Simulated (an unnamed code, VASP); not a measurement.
# NbTe in VASP and in the unnamed code

```
Nb Te
1.0
     3.70297    0.00000    0.00000
    -1.85149    3.20687    0.00000
     0.00000    0.00000    3.69421
Nb Te
1 1
Cartesian
  0.0334 0.0748 1.8672
  1.9795 1.0638 3.6630
```

Alike in both runs: task single point; functional PBE; k mesh 6 × 6 × 5; occupations fermi-dirac, width 0.05 eV; no spin polarisation.

|  | VASP | unnamed code |
| --- | --- | --- |
| version | VASP 6.6.1 | unnamed code |
| potentials or method | VASP PAW PBE potentials, release 64 (Nb_sv, Te), cutoff 520 eV | plane waves, PAW |
| valence electrons in the cell | 19 | 29 |

|  | VASP | unnamed code | unnamed code less VASP |
| --- | --- | --- | --- |
| pressure (GPa) | 0.1 | 0.4 | +0.22 |
| traceless stress, the component that is largest in VASP (GPa) | -2.31 | -2.35 | -0.039 |
| rms of the force components (eV/Å) | 0.789 | 0.792 | +0.0034 |

Atom by atom the forces differ by 0.003 eV/Å (rms over components). The functional is the same, so the differences come from potentials, cutoffs and numerics. VASP's potentials hold 19 valence electrons a cell and the unnamed code's 29, so a difference there can come from the potentials and not from the codes. The unnamed code's warnings: stress scf threshold loose.

Spin-orbit coupling is off throughout.
